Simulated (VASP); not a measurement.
Write the native input for VASP 6.6.1 that does the following.

```yaml
Task: single point
Functional: LDA
Potentials_or_basis: VASP PAW LDA potentials, release 64 (In_d, As)
Cutoff: 500 eV
k_mesh: 10 × 10 × 10
Occupations: gaussian, width 0.01 eV
Spin: no spin polarisation
Dipole_correction: no
Further_INCAR_settings: ALGO = Normal; EDIFF = 1e-06; NBANDS = 16
```

The structure of InAs (lda) lies in POSCAR:

```
InAs
1.0
    0.0154065335      3.0279360067      2.9961260417
    3.0279360067      0.0154065335      2.9961260417
    3.0433425402      3.0433425402      0.0000000000
In As
1 1
Direct
    0.0008783777      0.0008783777     -0.0008783777
    0.2491216223      0.2491216223      0.2508783777
```

These files were run (other wordings do the same):

INCAR

```
PREC     = Accurate       # precision mode
ENCUT    = 500            # plane-wave cutoff, eV
EDIFF    = 1E-6           # SCF threshold, eV
ISMEAR   = 0              # smearing method
SIGMA    = 0.01           # smearing width, eV
LREAL    = F              # projectors in reciprocal space
LASPH    = T              # aspherical terms in the spheres
NELM     = 120            # most SCF steps
ALGO     = Normal         # electronic algorithm
ISIF     = 2              # what is computed and relaxed
LWAVE    = F              # write WAVECAR
LCHARG   = F              # write CHGCAR
NBANDS   = 16             # bands
GGA_COMPAT= F
```

KPOINTS

```
regular mesh
0
Gamma
  10 10 10
```

Potentials or basis: VASP PAW LDA potentials, release 64 (In_d, As).

The run is started by

```sh
$ cat potpaw_LDA.64/In_d/POTCAR potpaw_LDA.64/As/POTCAR > POTCAR
$ mpirun -np 1 vasp_std > vasp.out
```

Results of the run:

| Quantity | Value |
| --- | --- |
| Pressure | -0.1 GPa |
| Band gap on the k mesh | 0.02 eV, direct |

Caveat: spin-orbit coupling is left out, which moves the levels of the heavy elements.

It took 38 s on 1 thread of Intel(R) Xeon(R) 6975P-C (Granite Rapids), with other jobs on the host, peak memory 0.27 GiB.
